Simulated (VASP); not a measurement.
# Mn (Im-3m) in VASP: further runs

Runs on Mn. Level: PBE. Tasks: single point.

Program: VASP 6.6.1. These are calculated values, not measurements. Logs are shortened: lines on timing, memory, paths and dates and some standing lists are left out, and cuts for length are marked.

**1. The cell of the first run**

The structure is cubic, space group Im-3m (No. 229). The conventional cell has a = 2.785 Å, b = 2.785 Å, c = 2.785 Å, α = 90.00°, β = 90.00°, γ = 90.00°. Mn (site symmetry m-3m) has 14 Mn at 2.41 to 2.79 Å within 3.2 Å.

**2. Single point, PBE**

File INCAR:

```
SYSTEM = Mn
PREC = Accurate ; ENCUT = 500
EDIFF = 1E-6 ; ISMEAR = -1
SIGMA = 0.1 ; LREAL = .FALSE.
LASPH = .TRUE. ; NELM = 120
ALGO = Normal ; ISIF = 2
LWAVE = .FALSE. ; LCHARG = .TRUE.
GGA = PE ; LELF = .TRUE.
LVHAR = .TRUE. ; NBANDS = 12
GGA_COMPAT = .FALSE.
```

File KPOINTS:

```
regular mesh
0
G
  8 8 8
  0 0 0
```

File POSCAR:

```
Mn
1.0
   -1.3925877713      1.3925877713      1.3925877713
    1.3925877713     -1.3925877713      1.3925877713
    1.3925877713      1.3925877713     -1.3925877713
Mn
1
Direct
    0.0000000000      0.0000000000      0.0000000000
```

Potentials or basis: VASP PAW PBE potentials, release 64 (Mn_pv).

Started as:

```console
> cat potpaw_PBE.64/Mn_pv/POTCAR > POTCAR
> mpirun -np 1 vasp_std > vasp.out
```

OUTCAR:

```text
SYSTEM = Mn
   PREC = Accurate
   ENCUT = 500
   EDIFF = 1E-6
   ISMEAR = -1
   LREAL = .FALSE.
   LASPH = .TRUE.
   NELM = 120
   ISIF = 2
   GGA = PE

 ion  position               nearest neighbor table
   1  0.000  0.000  0.000-

  LATTYP: Found a body centered cubic cell.
 ALAT       =     2.7851755426

  Lattice vectors:

 A1 = (  -1.3925877713,   1.3925877713,   1.3925877713)
 A2 = (   1.3925877713,  -1.3925877713,   1.3925877713)
 A3 = (   1.3925877713,   1.3925877713,  -1.3925877713)

Analysis of symmetry for initial positions (statically):
=====================================================================
 Subroutine PRICEL returns:
 Original cell was already a primitive cell.

 Routine SETGRP: Setting up the symmetry group for a
 body centered cubic supercell.

 Subroutine GETGRP returns: Found 48 space group operations
 (whereof 48 operations were pure point group operations)
 out of a pool of 48 trial point group operations.

The static configuration has the point symmetry O_h .

Analysis of symmetry for dynamics (positions and initial velocities):
=====================================================================
 Subroutine PRICEL returns:
 Original cell was already a primitive cell.

 Routine SETGRP: Setting up the symmetry group for a
 body centered cubic supercell.

 Subroutine GETGRP returns: Found 48 space group operations
 (whereof 48 operations were pure point group operations)
 out of a pool of 48 trial point group operations.

The dynamic configuration has the point symmetry O_h .

 Subroutine INISYM returns: Found 48 space group operations
 (whereof 48 operations are pure point group operations),
 and found     1 'primitive' translations

----------------------------------------------------------------------------------------

                                     Primitive cell

  volume of cell :      10.8026

  direct lattice vectors                    reciprocal lattice vectors
    -1.392587771  1.392587771  1.392587771     0.000000000  0.359043796  0.359043796
     1.392587771 -1.392587771  1.392587771     0.359043796  0.000000000  0.359043796
     1.392587771  1.392587771 -1.392587771     0.359043796  0.359043796  0.000000000

  length of vectors
     2.412032774  2.412032774  2.412032774     0.507764606  0.507764606  0.507764606

  position of ions in fractional coordinates (direct lattice)
     0.000000000  0.000000000  0.000000000

  ion indices of the primitive-cell ions
   primitive index   ion index
                 1           1

----------------------------------------------------------------------------------------

 KPOINTS: regular mesh

Automatic generation of k-mesh.
 Grid dimensions read from file:
 generate k-points for:    8    8    8

 Generating k-lattice:

  Cartesian coordinates                     Fractional coordinates (reciprocal lattice)
     0.000000000  0.044880475  0.044880475     0.125000000  0.000000000  0.000000000
     0.044880475  0.000000000  0.044880475     0.000000000  0.125000000  0.000000000
     0.044880475  0.044880475  0.000000000     0.000000000  0.000000000  0.125000000

  Length of vectors
     0.063470576  0.063470576  0.063470576

  Shift w.r.t. Gamma in fractional coordinates (k-lattice)
     0.000000000  0.000000000  0.000000000

 Subroutine IBZKPT returns following result:
 ===========================================

 Found     29 irreducible k-points:

 Following reciprocal coordinates:
            Coordinates               Weight
  0.000000  0.000000  0.000000      1.000000
  0.125000  0.000000  0.000000     12.000000
  0.250000  0.000000  0.000000     12.000000
  0.375000  0.000000  0.000000     12.000000
  0.500000  0.000000  0.000000      6.000000
  0.125000  0.125000  0.000000     24.000000
[... 16 lines left out ...]
 -0.250000  0.250000  0.250000      6.000000
 -0.375000  0.375000  0.250000     24.000000
 [... further k-points ...]
   k-points           NKPTS =     29   k-points in BZ     NKDIM =     29   number of bands    NBANDS=     12
   number of dos      NEDOS =    301   number of ions     NIONS =      1
   total plane-waves  NPLWV =   5832
   dimension x,y,z NGX =    18 NGY =   18 NGZ =   18
   dimension x,y,z NGXF=    36 NGYF=   36 NGZF=   36
   ions per type =               1
   NGX,Y,Z   is equivalent  to a cutoff of  12.41, 12.41, 12.41 a.u.
   NGXF,Y,Z  is equivalent  to a cutoff of  24.81, 24.81, 24.81 a.u.
 SYSTEM =  Mn
   PREC   = accura    normal or accurate (medium, high low for compatibility)
   ISTART =      0    job   : 0-new  1-cont  2-samecut
   ICHARG =      2    charge: 1-file 2-atom 10-const
   ISPIN  =      1    spin polarized calculation?
   LNONCOLLINEAR =      F non collinear calculations
   LSORBIT =      F    spin-orbit coupling
   LASPH  =      T    aspherical Exc in radial PAW
   ENCUT  =  500.0 eV  36.75 Ry    6.06 a.u.   4.40  4.40  4.40*2*pi/ulx,y,z
   NELM   =    120;   NELMIN=  2; NELMDL= -5     # of ELM steps
   EDIFF  = 0.1E-05   stopping-criterion for ELM
   LREAL  =      F    real-space projection
   EDIFFG = 0.1E-04   stopping-criterion for IOM
   NSW    =      0    number of steps for IOM
   IBRION =     -1    ionic relax: 0-MD 1-quasi-New 2-CG
   NFREE  =      0    steps in history (QN), initial steepest desc. (CG)
   ISIF   =      2    stress and relaxation
   ISYM   =      2    0-nonsym 1-usesym 2-fastsym
   POTIM  = 0.5000    time-step for ionic-motion
   TEBEG  =    0.0;   TEEND  =   0.0 temperature during run
   PSTRESS=    0.0 pullay stress
   NELECT =      13.0000    total number of electrons
   NUPDOWN=      -1.0000    fix difference up-down
   EMIN   =  10.00;   EMAX   =-10.00  energy-range for DOS
   EFERMI =   0.00;   METHOD = LEGACY
   ISMEAR =    -1;   SIGMA  =   0.10  broadening in eV -4-tet -1-fermi 0-gaus
   EFERMI_NEDOS =   21; number of points for ismear=-14 and -15
   IALGO  =     38    algorithm
   IMIX   =      4    mixing-type and parameters
     AMIX     =   0.40;   BMIX     =  1.00
     AMIX_MAG =   1.60;   BMIX_MAG =  1.00
  volume/ion in A,a.u.               =      10.80        72.90
  Fermi-wavevector in a.u.,A,eV,Ry     =   1.741326  3.290629 41.255798  3.032216
  Thomas-Fermi vector in A             =   2.813804
   LORBIT       =      0    0 simple, 1 ext, 2 COOP (PROOUT), +10 PAW based schemes
   GGA     = PE    functional components
   LHFCALC =     F    Hartree Fock is set to
   AEXX    =    0.0000 exact exchange contribution
   IVDW    =     0    specifies the selected vdW correction
   LEPSILON=     F    determine dielectric tensor
   LRPA    =     F    only Hartree local field effects (RPA)
 non-spin polarized calculation
  energy-cutoff  :      500.00
  volume of cell :       10.80
 maximum number of plane-waves:       285
 NGX is ok and might be reduce to    18
   NGX =  9   NGY =  9   NGZ =  9

 number of electron      13.0000002 magnetization

 Free energy of the ion-electron system (eV)
  ---------------------------------------------------
  ext. energy  EPLUGINS =         0.00000000
  ---------------------------------------------------
  free energy    TOTEN  =        -8.88653797 eV

  energy without entropy =       -8.81391778  energy(sigma->0) =       -8.85022787

 E-fermi :  10.7553     XC(G=0): -13.9909

 val. band max:       10.6955687360   @ k =  -0.2500   0.2500   0.2500
 cond. band min:      10.7564957245   @ k =   0.2500   0.0000   0.0000
 fundamental gap:      0.0609269885
 Fermi energy:        10.7553303492

 k-point     1 :       0.0000    0.0000    0.0000
  band No.  band energies     occupation
      1     -37.2243      2.00000
      2     -37.2243      2.00000
      3     -37.2243      2.00000
      4       2.1406      2.00000
      5       9.1930      2.00000
      6       9.1930      2.00000
      7       9.1930      2.00000
      8      11.1169      0.05241
      9      11.1169      0.05241
     10      34.4522      0.00000
     11      34.4522      0.00000
     12      34.4522      0.00000

 k-point     2 :       0.1250    0.0000    0.0000
  band No.  band energies     occupation
      1     -37.3381      2.00000
      2     -37.2603      2.00000
      3     -37.2251      2.00000
      4       2.8211      2.00000
      5       8.9611      2.00000
      6       9.1373      2.00000
      7       9.6234      1.99998
      8      10.9047      0.36668
      9      11.1370      0.04307
     10      32.3708      0.00000
     11      33.9210      0.00000
     12      34.7344      0.00000

 k-point     3 :       0.2500    0.0000    0.0000
  band No.  band energies     occupation
      1     -37.6067      2.00000
      2     -37.3459      2.00000
      3     -37.2264      2.00000
      4       4.5253      2.00000
      5       8.4323      2.00000
      6       8.9282      2.00000
      7      10.7565      0.99417
      8      10.8134      0.71754
      9      11.2172      0.01953
     10      27.6890      0.00000
     11      31.7069      0.00000
     12      35.2900      0.00000

 k-point     4 :       0.3750    0.0000    0.0000
  band No.  band energies     occupation
      1     -37.8684      2.00000
      2     -37.4307      2.00000
      3     -37.2277      2.00000
      4       5.7405      2.00000
      5       7.9414      2.00000
      6       9.8546      1.99975
      7      11.0490      0.10077
      8      11.3456      0.00545
      9      12.0710      0.00000
     10      22.6695      0.00000
     11      29.5254      0.00000
     12      33.6658      0.00000

 k-point     5 :       0.5000    0.0000    0.0000
  band No.  band energies     occupation
      1     -37.9748      2.00000
      2     -37.4656      2.00000
      3     -37.2281      2.00000
      4       5.8357      2.00000
      5       7.7477      2.00000
      6      11.1086      0.05678
      7      11.4115      0.00282
      8      11.4145      0.00274
      9      12.6919      0.00000
     10      20.0073      0.00000
     11      28.6902      0.00000
     12      32.3468      0.00000
[... 228 lines left out ...]
      1     -37.7647      2.00000
      2     -37.7647      2.00000
      3     -37.3690      2.00000
      4       7.5954      2.00000
      5       7.5954      2.00000
      6       8.1414      2.00000
      7      11.4836      0.00137
      8      11.4836      0.00137
      9      19.1677      0.00000
     10      19.1677      0.00000
     11      21.7433      0.00000
     12      34.9870      0.00000

 k-point    22 :       0.2500    0.2500    0.2500
  band No.  band energies     occupation
      1     -37.5938      2.00000
      2     -37.5938      2.00000
      3     -37.5938      2.00000
      4       7.8557      2.00000
      5       7.8557      2.00000
      6       7.8557      2.00000
      7      11.4685      0.00160
      8      11.4685      0.00160
      9      20.6111      0.00000
     10      20.6111      0.00000
     11      20.6111      0.00000
     12      23.1696      0.00000

 k-point    23 :      -0.2500    0.2500    0.2500
  band No.  band energies     occupation
      1     -37.6203      2.00000
      2     -37.4776      2.00000
      3     -37.4776      2.00000
      4       6.1869      2.00000
      5       8.4120      2.00000
      6       9.6893      1.99995
      7       9.6893      1.99995
      8      10.6956      1.29022
      9      12.4931      0.00000
     10      29.0459      0.00000
     11      29.3343      0.00000
     12      29.3343      0.00000

 k-point    24 :      -0.3750    0.3750    0.2500
  band No.  band energies     occupation
      1     -37.7802      2.00000
      2     -37.5696      2.00000
      3     -37.4991      2.00000
      4       6.8363      2.00000
      5       7.5322      2.00000
      6       9.7040      1.99995
      7      10.2926      1.98063
      8      11.8227      0.00005
      9      14.3801      0.00000
     10      23.9628      0.00000
     11      26.8257      0.00000
     12      29.0939      0.00000

 [... further k-points ...]

------------------------ aborting loop because EDIFF is reached ----------------------------------------

  FORCE on cell =-STRESS in cart. coord.  units (eV):
  Direction    XX          YY          ZZ          XY          YZ          ZX
  --------------------------------------------------------------------------------------
  -------------------------------------------------------------------------------------
  Total       -0.0288062     -0.0288062     -0.0288062      0.0000000      0.0000000     -0.0000000
  in kB       -4.2723742     -4.2723742     -4.2723742      0.0000000      0.0000000     -0.0000000
  external PRESSURE =      -4.2723742 kB  Pullay stress =       0.0000000 kB

 VOLUME and BASIS-vectors are now :
 -----------------------------------------------------------------------------
  energy-cutoff  :      500.00
  volume of cell :       10.80
      direct lattice vectors                 reciprocal lattice vectors
    -1.392587771  1.392587771  1.392587771     0.000000000  0.359043796  0.359043796
     1.392587771 -1.392587771  1.392587771     0.359043796  0.000000000  0.359043796
     1.392587771  1.392587771 -1.392587771     0.359043796  0.359043796  0.000000000

 POSITION                                       TOTAL-FORCE (eV/Angst)
 -----------------------------------------------------------------------------------
      0.00000      0.00000      0.00000         0.000000      0.000000      0.000000
 -----------------------------------------------------------------------------------
    total drift:                                0.000000     -0.000000      0.000000

  FREE ENERGIE OF THE ION-ELECTRON SYSTEM (eV)
  ---------------------------------------------------
  free  energy   TOTEN  =        -8.8865379716 eV

  energy  without entropy=       -8.8139177761  energy(sigma->0) =       -8.85022787
```

It took 4.5 s on 1 thread of AMD EPYC 7R13 (Zen 3), shared host; peak memory 0.08 GiB.

What came out:

- Free energy: -8.8865 eV
- Pressure: -0.4 GPa

Caveat: the k points lie up to 0.40 Å⁻¹ apart; the run has no spin polarisation.

**3. Single point, PBE, collinear spin, ferromagnetic start**

This run uses another cell than the first one, of 10.92 Å³/atom, 1.011 times its volume.

File INCAR:

```
SYSTEM = Mn
PREC = Accurate
ENCUT = 520
EDIFF = 1E-6
ISMEAR = -1
SIGMA = 0.05
LREAL = .False.
LASPH = .True.
NELM = 150
ALGO = Normal
ISIF = 2
LWAVE = .False.
LCHARG = .True.
ISPIN = 2
MAGMOM = 3
LORBIT = 11
LMAXMIX = 4
GGA = PE
LELF = .True.
LVHAR = .True.
NBANDS = 16
```

File KPOINTS:

```
regular mesh
0
Gamma
  15 15 15
  0 0 0
```

File POSCAR:

```
Mn
1.0
   -1.3975143256      1.3975143256      1.3975143256
    1.3975143256     -1.3975143256      1.3975143256
    1.3975143256      1.3975143256     -1.3975143256
Mn
1
Direct
    0.0000000000      0.0000000000      0.0000000000
```

Potentials or basis: VASP PAW PBE potentials, release 64 (Mn_pv).

Started as:

```console
> cat potpaw_PBE.64/Mn_pv/POTCAR > POTCAR
> mpirun -np 1 vasp_std > vasp.out
```

OUTCAR:

```text
SYSTEM = Mn
   PREC = Accurate
   ENCUT = 520
   EDIFF = 1E-6
   ISMEAR = -1
   LREAL = .False.
   LASPH = .True.
   NELM = 150
   ISIF = 2
   ISPIN = 2
   LORBIT = 11
   GGA = PE

 ion  position               nearest neighbor table
   1  0.000  0.000  0.000-

  LATTYP: Found a body centered cubic cell.
 ALAT       =     2.7950286512

  Lattice vectors:

 A1 = (  -1.3975143256,   1.3975143256,   1.3975143256)
 A2 = (   1.3975143256,  -1.3975143256,   1.3975143256)
[... 1120 lines left out ...]
  -------------------------------------------------------------------------------------
  Total        0.0037966      0.0037966      0.0037966      0.0000000     -0.0000000      0.0000000
  in kB        0.5571544      0.5571544      0.5571544      0.0000000     -0.0000000      0.0000000
  external PRESSURE =       0.5571544 kB  Pullay stress =       0.0000000 kB

 VOLUME and BASIS-vectors are now :
 -----------------------------------------------------------------------------
  energy-cutoff  :      520.00
  volume of cell :       10.92
      direct lattice vectors                 reciprocal lattice vectors
    -1.397514326  1.397514326  1.397514326     0.000000000  0.357778086  0.357778086
     1.397514326 -1.397514326  1.397514326     0.357778086  0.000000000  0.357778086
     1.397514326  1.397514326 -1.397514326     0.357778086  0.357778086  0.000000000

 POSITION                                       TOTAL-FORCE (eV/Angst)
 -----------------------------------------------------------------------------------
      0.00000      0.00000      0.00000         0.000000      0.000000      0.000000
 -----------------------------------------------------------------------------------
    total drift:                                0.000000      0.000000      0.000000

  FREE ENERGIE OF THE ION-ELECTRON SYSTEM (eV)
  ---------------------------------------------------
  free  energy   TOTEN  =        -8.8630259328 eV

  energy  without entropy=       -8.8473249624  energy(sigma->0) =       -8.85517545

 total charge

# of ion       s       p       d       tot
------------------------------------------
    1        0.412   6.399   5.134  11.945

 magnetization (x)

# of ion       s       p       d       tot
------------------------------------------
    1       -0.004  -0.013   0.830   0.813
```

OSZICAR:

```text
N       E                     dE             d eps       ncg     rms          rms(c)
DAV:   1     0.832632464833E+02    0.83263E+02   -0.70463E+03  7824   0.110E+03
DAV:   2    -0.780319762162E+01   -0.91066E+02   -0.86326E+02  8304   0.270E+02
DAV:   3    -0.966554376017E+01   -0.18623E+01   -0.18569E+01  9288   0.415E+01
DAV:   4    -0.967144658075E+01   -0.59028E-02   -0.59026E-02  9320   0.231E+00
DAV:   5    -0.967147986220E+01   -0.33281E-04   -0.33282E-04  8984   0.156E-01    0.169E+01
DAV:   6    -0.885005966718E+01    0.82142E+00   -0.23282E+00  9224   0.296E+01    0.364E+00
DAV:   7    -0.886643960386E+01   -0.16380E-01   -0.10484E-01  8144   0.390E+00    0.187E+00
DAV:   8    -0.886698073076E+01   -0.54113E-03   -0.34579E-03  8696   0.750E-01    0.674E-01
DAV:   9    -0.886299137124E+01    0.39894E-02   -0.18230E-03  9656   0.491E-01    0.163E-01
DAV:  10    -0.886302364330E+01   -0.32272E-04   -0.19241E-04  8232   0.166E-01    0.378E-02
DAV:  11    -0.886302841475E+01   -0.47715E-05   -0.57147E-06  9192   0.267E-02    0.216E-02
DAV:  12    -0.886302678652E+01    0.16282E-05   -0.15512E-06  8008   0.113E-02    0.647E-03
DAV:  13    -0.886302593276E+01    0.85376E-06   -0.43655E-07  6240   0.801E-03
   1 F= -.88630259E+01 E0= -.88551754E+01  d E =-.157010E-01  mag=     0.8127
```

It took 22 s on 1 thread of Intel Xeon Platinum 8559C (Emerald Rapids), shared host; peak memory 0.14 GiB.

What came out:

```yaml
Free_energy: -8.8630 eV
Pressure: 0.1 GPa
Net_moment: 0.81 μB per cell
Site_moments: Mn +0.81 μB
Valence_electrons_inside_the_program's_atomic_spheres: Mn 11.95
```

(Continued in part 2 of 2.)
